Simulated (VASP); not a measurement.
# Mg3ZnSi4P8 (P1) in VASP: single point with r2SCAN

Aim: the single point of Mg3ZnSi4P8 with r2SCAN.

Program: VASP 6.6.1. These are calculated values, not measurements. Logs are shortened: lines on timing, memory, paths and dates and some standing lists are left out, and cuts for length are marked.

### 1 The cell of the first run

The typed cell holds 64 atoms: a = 11.222 Å, b = 11.221 Å, c = 10.280 Å, α = 90.00°, β = 90.00°, γ = 90.00°.

### 2 Single point, r2SCAN

The input, POSCAR:

```
Mg3ZnSi4P8
1.0
   11.2223610000     -0.0000660000     -0.0000140000
   -0.0000660000     11.2211910000     -0.0000140000
   -0.0000120000     -0.0000120000     10.2801590000
Zn Mg Si P
4 12 16 32
Direct
    0.0005720000      0.9996050000      0.0009980000
    0.5016080000      0.7503750000      0.2502590000
    0.2486060000      0.9997290000      0.7500710000
    0.2502760000      0.2499250000      0.5006220000
    0.9989320000      0.5013770000      0.9980310000
    0.4995180000      0.9999600000      0.0008210000
    0.5018730000      0.5011530000      0.9996180000
    0.0005750000      0.2502320000      0.2475490000
    0.9983590000      0.7486320000      0.2511610000
    0.4993780000      0.2502260000      0.2521110000
    0.2504150000      0.4980280000      0.7540300000
    0.7514140000      0.0014950000      0.7483780000
    0.7508130000      0.4991280000      0.7489590000
    0.2516080000      0.7481500000      0.4986890000
    0.7503380000      0.2505200000      0.5000400000
    0.7483800000      0.7500700000      0.5032770000
    0.0065640000      0.0031430000      0.4993880000
    0.0051150000      0.4969700000      0.5029500000
    0.4940600000      0.0007350000      0.4983320000
    0.4972570000      0.5002540000      0.4988210000
    0.2509510000      0.9987640000      0.2505950000
    0.2539480000      0.5000400000      0.2475390000
    0.7500940000      0.9984780000      0.2504290000
    0.7482950000      0.5041620000      0.2508730000
    0.2485260000      0.2437750000      0.9987380000
    0.2498760000      0.7557440000      0.0034250000
    0.7530130000      0.2474560000      0.9982950000
    0.7512710000      0.7551080000      0.9995490000
    0.0065310000      0.2443620000      0.7507490000
    0.0041000000      0.7561070000      0.7515060000
    0.4952340000      0.2469510000      0.7458530000
    0.4961210000      0.7542000000      0.7510360000
    0.1403830000      0.1163180000      0.1207110000
    0.1450230000      0.6253960000      0.1246120000
    0.6463580000      0.1255360000      0.1265830000
    0.6417810000      0.6343230000      0.1293000000
    0.1204150000      0.1246060000      0.6239810000
    0.1071570000      0.6252500000      0.6286170000
    0.6032260000      0.1238470000      0.6215230000
    0.5997620000      0.6247580000      0.6280290000
    0.3551000000      0.3714050000      0.1211600000
    0.3626840000      0.8707240000      0.1332090000
    0.8523450000      0.3781640000      0.1236090000
    0.8613710000      0.8803870000      0.1210980000
    0.3675970000      0.1117400000      0.3783030000
    0.3814090000      0.6103700000      0.3671100000
    0.8752930000      0.1047100000      0.3763730000
    0.8764070000      0.6023760000      0.3797530000
    0.1337360000      0.3905760000      0.3788880000
    0.1260090000      0.8934970000      0.3740930000
    0.6251990000      0.3968150000      0.3762860000
    0.6177270000      0.8903290000      0.3711490000
    0.1246090000      0.3527670000      0.8783100000
    0.1260780000      0.8693500000      0.8776520000
    0.6240100000      0.3501630000      0.8717920000
    0.6250800000      0.8576510000      0.8728620000
    0.3874210000      0.3706320000      0.6189040000
    0.3866350000      0.8806770000      0.6296760000
    0.8997530000      0.3705590000      0.6276380000
    0.8993190000      0.8786350000      0.6233550000
    0.3692870000      0.1370690000      0.8691840000
    0.3727900000      0.6488680000      0.8775350000
    0.8827710000      0.1374100000      0.8793680000
    0.8760630000      0.6495340000      0.8735300000
```

The input, INCAR.step1:

```
SYSTEM = Mg3ZnSi4P8
PREC = Accurate
ENCUT = 520
ISMEAR = -1
SIGMA = 0.05
LREAL = Auto
LASPH = .TRUE.
NELM = 60
NBANDS = 186
GGA = PE
ALGO = Normal
EDIFF = 1E-4
LWAVE = .TRUE.
LCHARG = .FALSE.
```

The input, INCAR.step2:

```
SYSTEM = Mg3ZnSi4P8
PREC = Accurate
ENCUT = 520
EDIFF = 1E-6
ISMEAR = -1
SIGMA = 0.05
LREAL = Auto
LASPH = .TRUE.
NELM = 60
ALGO = Normal
ISIF = 2
LWAVE = .FALSE.
LCHARG = .FALSE.
METAGGA = R2SCAN
LMIXTAU = .TRUE.
NBANDS = 186
ISTART = 1
```

The input, KPOINTS:

```
Automatic mesh
0
G
  1 1 1
  0 0 0
```

Potentials or basis: VASP PAW PBE potentials, release 64 (Zn, Mg, Si, P).

Launch:

```sh
$ cat potpaw_PBE.64/Zn/POTCAR potpaw_PBE.64/Mg/POTCAR potpaw_PBE.64/Si/POTCAR potpaw_PBE.64/P/POTCAR > POTCAR
$ cp INCAR.step1 INCAR
$ mpirun -np 1 vasp_gam > vasp.out
$ cp INCAR.step2 INCAR
$ mpirun -np 1 vasp_gam > vasp.out
```

OUTCAR:

```text
SYSTEM = Mg3ZnSi4P8
   PREC = Accurate
   ENCUT = 520
   EDIFF = 1E-6
   ISMEAR = -1
   LREAL = Auto
   LASPH = .TRUE.
   NELM = 60
   ISIF = 2
   METAGGA = R2SCAN
   ISTART = 1

 ion  position               nearest neighbor table
   1  0.001  1.000  0.001-  33 2.39  63 2.39  54 2.39  44 2.40
   2  0.502  0.750  0.250-  42 2.39  52 2.39  36 2.39  46 2.39
   3  0.249  1.000  0.750-  61 2.39  37 2.39  58 2.39  54 2.40
   4  0.250  0.250  0.501-  57 2.38  37 2.39  45 2.39  49 2.40
   5  0.999  0.501  0.998-  43 2.51  53 2.51  64 2.51  34 2.51
   6  0.500  1.000  0.001-  56 2.50  42 2.51  61 2.52  35 2.52
[... 56 lines left out ...]
  63  0.883  0.137  0.879-  29 2.26  27 2.27   1 2.39  12 2.51
  64  0.876  0.650  0.874-  28 2.25  30 2.25   5 2.51  13 2.54

  LATTYP: Found a simple orthorhombic cell.
 ALAT       =    10.2801590000
 B/A-ratio  =     1.0915386620
 C/A-ratio  =     1.0916524735

  Lattice vectors:

 A1 = (  -0.0000120000,  -0.0000120000,  10.2801590000)
 A2 = (   0.0000660000, -11.2211910000,   0.0000140000)
 A3 = (  11.2223610000,  -0.0000660000,  -0.0000140000)

Analysis of symmetry for initial positions (statically):
=====================================================================
 Subroutine PRICEL returns:
 Original cell was already a primitive cell.

 Routine SETGRP: Setting up the symmetry group for a
 simple orthorhombic supercell.

 Subroutine GETGRP returns: Found  1 space group operations
 (whereof  1 operations were pure point group operations)
 out of a pool of  8 trial point group operations.

The static configuration has the point symmetry C_1 .

Analysis of symmetry for dynamics (positions and initial velocities):
=====================================================================
 Subroutine PRICEL returns:
 Original cell was already a primitive cell.

 Routine SETGRP: Setting up the symmetry group for a
 simple orthorhombic supercell.

 Subroutine GETGRP returns: Found  1 space group operations
 (whereof  1 operations were pure point group operations)
 out of a pool of  8 trial point group operations.

The dynamic configuration has the point symmetry C_1 .

 Subroutine INISYM returns: Found  1 space group operations
 (whereof  1 operations are pure point group operations),
 and found     1 'primitive' translations

----------------------------------------------------------------------------------------

                                     Primitive cell

  volume of cell :    1294.5625

  direct lattice vectors                    reciprocal lattice vectors
    11.222361000 -0.000066000 -0.000014000     0.089107809  0.000000524  0.000000104
    -0.000066000 11.221191000 -0.000014000     0.000000524  0.089117100  0.000000104
    -0.000012000 -0.000012000 10.280159000     0.000000121  0.000000121  0.097274760

  length of vectors
    11.222361000 11.221191000 10.280159000     0.089107809  0.089117100  0.097274760

  position of ions in fractional coordinates (direct lattice)
     0.000572000  0.999605000  0.000998000
     0.501608000  0.750375000  0.250259000
     0.248606000  0.999729000  0.750071000
     0.250276000  0.249925000  0.500622000
     0.998932000  0.501377000  0.998031000
     0.499518000  0.999960000  0.000821000
[... 56 lines left out ...]
     0.882771000  0.137410000  0.879368000
     0.876063000  0.649534000  0.873530000

  ion indices of the primitive-cell ions
   primitive index   ion index
                 1           1
                 2           2
                 3           3
                 4           4
                 5           5
                 6           6
[... 56 lines left out ...]
                63          63
                64          64

----------------------------------------------------------------------------------------

 KPOINTS: Automatic mesh

Automatic generation of k-mesh.
 Grid dimensions read from file:
 generate k-points for:    1    1    1

 Generating k-lattice:

  Cartesian coordinates                     Fractional coordinates (reciprocal lattice)
     0.089107809  0.000000524  0.000000104     1.000000000  0.000000000  0.000000000
     0.000000524  0.089117100  0.000000104     0.000000000  1.000000000  0.000000000
     0.000000121  0.000000121  0.097274760    -0.000000000  0.000000000  1.000000000

  Length of vectors
     0.089107809  0.089117100  0.097274760

  Shift w.r.t. Gamma in fractional coordinates (k-lattice)
     0.000000000  0.000000000  0.000000000

 Subroutine IBZKPT returns following result:
 ===========================================

 Found      1 irreducible k-points:

 Following reciprocal coordinates:
            Coordinates               Weight
  0.000000  0.000000  0.000000      1.000000
   k-points           NKPTS =      1   k-points in BZ     NKDIM =      1   number of bands    NBANDS=    186
   number of dos      NEDOS =    301   number of ions     NIONS =     64
   total plane-waves  NPLWV = 564480
   dimension x,y,z NGX =    84 NGY =   84 NGZ =   80
   dimension x,y,z NGXF=   168 NGYF=  168 NGZF=  160
   ions per type =               4  12  16  32
   NGX,Y,Z   is equivalent  to a cutoff of  12.44, 12.44, 12.94 a.u.
   NGXF,Y,Z  is equivalent  to a cutoff of  24.89, 24.89, 25.87 a.u.
 SYSTEM =  Mg3ZnSi4P8
   PREC   = accura    normal or accurate (medium, high low for compatibility)
   ISTART =      1    job   : 0-new  1-cont  2-samecut
   ICHARG =      0    charge: 1-file 2-atom 10-const
   ISPIN  =      1    spin polarized calculation?
   LNONCOLLINEAR =      F non collinear calculations
   LSORBIT =      F    spin-orbit coupling
   LASPH  =      T    aspherical Exc in radial PAW
   ENCUT  =  520.0 eV  38.22 Ry    6.18 a.u.  20.87 20.86 19.11*2*pi/ulx,y,z
   NELM   =     60;   NELMIN=  2; NELMDL=  0     # of ELM steps
   EDIFF  = 0.1E-05   stopping-criterion for ELM
   LREAL  =      T    real-space projection
   EDIFFG = 0.1E-04   stopping-criterion for IOM
   NSW    =      0    number of steps for IOM
   IBRION =     -1    ionic relax: 0-MD 1-quasi-New 2-CG
   NFREE  =      0    steps in history (QN), initial steepest desc. (CG)
   ISIF   =      2    stress and relaxation
   ISYM   =      2    0-nonsym 1-usesym 2-fastsym
   POTIM  = 0.5000    time-step for ionic-motion
   TEBEG  =    0.0;   TEEND  =   0.0 temperature during run
   PSTRESS=    0.0 pullay stress
   NELECT =     296.0000    total number of electrons
   NUPDOWN=      -1.0000    fix difference up-down
   EMIN   =  10.00;   EMAX   =-10.00  energy-range for DOS
   EFERMI =   0.00;   METHOD = LEGACY
   ISMEAR =    -1;   SIGMA  =   0.05  broadening in eV -4-tet -1-fermi 0-gaus
   EFERMI_NEDOS =   21; number of points for ismear=-14 and -15
   IALGO  =     38    algorithm
   IMIX   =      4    mixing-type and parameters
     AMIX     =   0.40;   BMIX     =  1.00
     AMIX_MAG =   1.60;   BMIX_MAG =  1.00
  volume/ion in A,a.u.               =      20.23       136.50
  Fermi-wavevector in a.u.,A,eV,Ry     =   1.001070  1.891748 13.634955  1.002141
  Thomas-Fermi vector in A             =   2.133468
   LORBIT       =      0    0 simple, 1 ext, 2 COOP (PROOUT), +10 PAW based schemes
   METAGGA = R2SCAN    functional components
   LHFCALC =     F    Hartree Fock is set to
   AEXX    =    0.0000 exact exchange contribution
   IVDW    =     0    specifies the selected vdW correction
   LEPSILON=     F    determine dielectric tensor
   LRPA    =     F    only Hartree local field effects (RPA)
 non-spin polarized calculation
  energy-cutoff  :      520.00
  volume of cell :     1294.56
 maximum number of plane-waves:     17430
 NGX is ok and might be reduce to    84
   NGX = 41   NGY = 41   NGZ = 39

 number of electron     296.0000025 magnetization

 Free energy of the ion-electron system (eV)
  ---------------------------------------------------
  ext. energy  EPLUGINS =         0.00000000
  ---------------------------------------------------
  free energy    TOTEN  =      -541.84342947 eV

  energy without entropy =     -541.84342888  energy(sigma->0) =     -541.84342917

 E-fermi :   4.7870     XC(G=0):  -9.6855

 val. band max:        4.0089033972   @ k =   0.0000   0.0000   0.0000
 cond. band min:       5.5642098656   @ k =   0.0000   0.0000   0.0000
 fundamental gap:      1.5553064683
 Fermi energy:         4.7869764892

 k-point     1 :       0.0000    0.0000    0.0000
  band No.  band energies     occupation
      1      -9.0569      2.00000
      2      -8.4310      2.00000
      3      -8.4060      2.00000
      4      -8.4043      2.00000
      5      -8.3774      2.00000
      6      -8.0387      2.00000
[... 152 lines left out ...]
    159       6.6331      0.00000
    160       6.6566      0.00000
 [bands above 160 left out]

------------------------ aborting loop because EDIFF is reached ----------------------------------------

  FORCE on cell =-STRESS in cart. coord.  units (eV):
  Direction    XX          YY          ZZ          XY          YZ          ZX
  --------------------------------------------------------------------------------------
  -------------------------------------------------------------------------------------
  Total        3.9823847      4.0707803      4.8664204     -0.0094944      0.3574326      0.3592038
  in kB        4.9286817      5.0380819      6.0227826     -0.0117505      0.4423660      0.4445580
  external PRESSURE =       5.3298487 kB  Pullay stress =       0.0000000 kB

 VOLUME and BASIS-vectors are now :
 -----------------------------------------------------------------------------
  energy-cutoff  :      520.00
  volume of cell :     1294.56
      direct lattice vectors                 reciprocal lattice vectors
    11.222361000 -0.000066000 -0.000014000     0.089107809  0.000000524  0.000000104
    -0.000066000 11.221191000 -0.000014000     0.000000524  0.089117100  0.000000104
    -0.000012000 -0.000012000 10.280159000     0.000000121  0.000000121  0.097274760

 POSITION                                       TOTAL-FORCE (eV/Angst)
 -----------------------------------------------------------------------------------
      0.00635     11.21676      0.01025         0.031849     -0.028399     -0.026590
      5.62917      8.42007      2.57268         0.013500      0.010980     -0.014612
      2.78987     11.21812      7.71083        -0.013700      0.010579      0.000610
      2.80867      2.80443      5.14647        -0.011180     -0.017224     -0.044440
     11.21033      5.62597     10.25990         0.035090      0.023173      0.010953
      5.60571     11.22071      0.00842         0.009017      0.019230      0.002687
[... 56 lines left out ...]
      9.90676      1.54184      9.04003        -0.058764      0.205061     -0.050280
      9.83144      7.28848      8.98001         0.004927      0.116997     -0.029891
 -----------------------------------------------------------------------------------
    total drift:                                0.021849     -0.012119     -0.048181

  FREE ENERGIE OF THE ION-ELECTRON SYSTEM (eV)
  ---------------------------------------------------
  free  energy   TOTEN  =      -541.8434294674 eV

  energy  without entropy=     -541.8434288782  energy(sigma->0) =     -541.84342917
```

Run time: 13 min. Hardware: 1 thread of Intel Xeon 6975P-C (Granite Rapids), shared host; peak memory 1.3 GiB.

What came out:

- Free energy: -541.8434 eV
- Pressure: 0.5 GPa
- Largest force: 0.264 eV/Å
- Band gap on the k mesh: 1.56 eV

Forces on the atoms (eV/Å):
```
Zn   0.032 -0.028 -0.027
Zn   0.013  0.011 -0.015
Zn  -0.014  0.011  0.001
Zn  -0.011 -0.017 -0.044
Mg   0.035  0.023  0.011
Mg   0.009  0.019  0.003
Mg   0.002  0.024  0.014
Mg   0.051  0.010  0.032
Mg   0.043  0.047  0.006
Mg   0.028  0.018 -0.004
Mg   0.030  0.026 -0.002
Mg   0.014  0.011 -0.001
Mg   0.026  0.017  0.010
Mg   0.002  0.052  0.008
Mg   0.022  0.012  0.015
Mg   0.005  0.045 -0.011
Si  -0.051 -0.094 -0.010
Si  -0.042 -0.028  0.005
Si  -0.021 -0.005  0.028
Si  -0.040 -0.018 -0.008
Si  -0.054 -0.038  0.017
Si  -0.059 -0.040  0.015
Si   0.001 -0.022  0.010
Si  -0.034 -0.073  0.011
Si  -0.062 -0.014 -0.004
Si   0.002 -0.037 -0.008
Si  -0.095 -0.031  0.023
Si  -0.037 -0.023  0.000
Si  -0.004 -0.001  0.033
Si  -0.054 -0.024 -0.006
Si  -0.016 -0.092  0.024
Si  -0.032 -0.052  0.009
P    0.219  0.075  0.050
P    0.108  0.002 -0.013
P    0.132 -0.007 -0.038
P    0.231 -0.064 -0.066
P   -0.260  0.045  0.006
P   -0.114  0.011  0.000
P   -0.129  0.048  0.008
P   -0.149  0.026  0.026
P   -0.117  0.027  0.006
P   -0.198  0.074 -0.034
P   -0.125  0.061  0.009
P   -0.213 -0.037  0.046
P    0.091 -0.185 -0.046
P   -0.005 -0.205  0.055
P   -0.003 -0.136  0.022
P    0.030 -0.129 -0.013
P   -0.060  0.229 -0.080
P   -0.006  0.120 -0.008
P   -0.010  0.128 -0.030
P    0.061  0.199  0.065
P    0.024 -0.126  0.006
P    0.009 -0.253  0.009
P    0.065 -0.142  0.026
P    0.041 -0.129  0.002
P    0.208  0.073  0.057
P    0.213 -0.063 -0.051
P    0.115  0.004 -0.029
P    0.137  0.007 -0.044
P    0.064  0.212  0.049
P    0.006  0.120 -0.044
P   -0.059  0.205 -0.050
P    0.005  0.117 -0.030
```

Levels at points of the mesh, in eV from the valence-band top:
```
           k point  band 145  band 146  band 147  band 148  band 149  band 150  band 151  band 152
(0.00, 0.00, 0.00)     -0.32     -0.26     -0.25      0.00      1.56      2.10      2.10      2.22
```

Caveat: the k points lie up to 0.61 Å⁻¹ apart; the PAW data sets were made with another functional, which shifts forces and pressure a little.
